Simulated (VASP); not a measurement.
Ge2P: relaxation of cell and atoms with PBE

Ge2P:

```
Ge P
1.0
     3.29581    0.00000    0.00000
    -1.64791    2.85426    0.00000
     0.00000    0.00000   11.44495
Ge P
4 2
Direct
  0.66667 0.33333 0.89981
  0.33333 0.66667 0.39981
  0.66667 0.33333 0.60019
  0.33333 0.66667 0.10019
  0.00000 0.00000 0.75000
  0.00000 0.00000 0.25000
```

The cell was generated, and may not be a known phase.

```yaml
Program: VASP 6.6.1
Task: relaxation of cell and atoms
Functional: PBE
Potentials_or_basis: VASP PAW PBE potentials, release 64 (Ge_d, P)
Cutoff: 600 eV
k_mesh: 12 × 12 × 4
Occupations: gaussian, width 0.1 eV
Spin: no spin polarisation
Dipole_correction: no
Further_INCAR_settings: ALGO = Normal; EDIFF = 1e-06; IBRION = 2; EDIFFG = -0.01; NSW = 100; ISIF = 3
```

```
Relaxed volume                        : 18.98 Å³/atom
Relaxed cell                          : a = 3.578 Å, b = 3.578 Å, c = 10.270 Å, α = 90.00°, β = 90.00°, γ = 120.00°
Space group after relaxing (to 0.1 Å) : P6_3/mmc (No. 194)
Energy gained by relaxing             : 123.6 meV/atom
Ionic steps                           : 21
Pressure after relaxing               : -0.1 GPa
Band gap on the k mesh                : zero (bands 33 and 34 overlap by 4.16 eV)
```

Forces on the atoms (eV/Å):
```
Ge   0.000  0.000 -0.003
Ge   0.000  0.000 -0.003
Ge   0.000  0.000  0.003
Ge   0.000  0.000  0.003
P    0.000  0.000  0.000
P    0.000  0.000  0.000
```

The path:
| step | energy change (eV) | largest force (eV/Å) | pressure (GPa) | volume (Å³) |
| --- | --- | --- | --- | --- |
| 1 | 0.0000 | 0.3936 | 3.65 | 107.66 |
| 2 | -0.4827 | 0.3571 | 0.10 | 113.97 |
| 3 | -0.5143 | 0.3377 | -3.34 | 125.70 |
| 4 | -0.6557 | 0.0570 | -2.39 | 120.63 |
| 5 | -0.6581 | 0.0154 | -2.09 | 119.55 |
| 6 | -0.6825 | 0.4523 | 0.78 | 115.32 |
| 7 | -0.6905 | 0.2909 | -0.17 | 116.72 |
| 8 | -0.7070 | 0.2360 | -0.38 | 115.70 |
| 9 | -0.7324 | 0.0615 | 0.78 | 112.69 |
| 10 | -0.7380 | 0.0961 | -0.60 | 114.50 |
| 11 | -0.7391 | 0.0490 | -0.16 | 113.97 |
| 12 | -0.7412 | 0.0296 | -0.04 | 113.93 |
| 13 | -0.7414 | 0.0112 | -0.05 | 113.94 |
| 14 | -0.7414 | 0.0121 | -0.07 | 113.94 |
| 15 | -0.7415 | 0.0123 | -0.03 | 113.71 |
| 16 | -0.7413 | 0.0126 | 0.11 | 113.44 |
| 17 | -0.7414 | 0.0132 | 0.16 | 113.60 |
| 18 | -0.7415 | 0.0134 | 0.09 | 113.68 |
| 19 | -0.7415 | 0.0135 | 0.02 | 113.70 |
| 20 | -0.7415 | 0.0116 | 0.11 | 113.69 |
| 21 | -0.7415 | 0.0027 | -0.05 | 113.89 |

Final structure:
```xyz
6
Lattice="3.5783 0.0000 0.0000 -1.7892 3.0989 0.0000 0.0000 0.0000 10.2700" Properties=species:S:1:pos:R:3 pbc="T T T"
Ge    1.7892    1.0330    9.2795
Ge    0.0000    2.0660    4.1445
Ge    1.7892    1.0330    6.1255
Ge    0.0000    2.0660    0.9905
P     0.0000    0.0000    7.7025
P     0.0000    0.0000    2.5675
```

Levels at points of the mesh, in eV from the Fermi level:
```tsv
k point	band 29	band 30	band 31	band 32	band 33	band 34	band 35	band 36	band 37	band 38
(0.00, 0.00, 0.00)	-0.81	-0.80	-0.80	1.19	2.40	2.40	2.43	2.43	2.71	3.22
(0.50, 0.00, 0.00)	-3.95	-3.82	-2.91	-2.34	-0.01	0.08	0.14	1.43	1.93	2.97
(0.00, 0.00, 0.50)	-0.80	-0.80	0.23	0.23	2.38	2.38	2.38	2.38	2.88	2.88
(0.50, 0.00, 0.50)	-2.67	-2.67	-2.31	-2.31	-0.80	-0.80	0.97	0.97	1.57	1.57
```

Run time: 26 min on 1 thread of Intel(R) Xeon(R) 6975P-C (Granite Rapids), with other jobs on the host, peak memory 0.41 GiB.
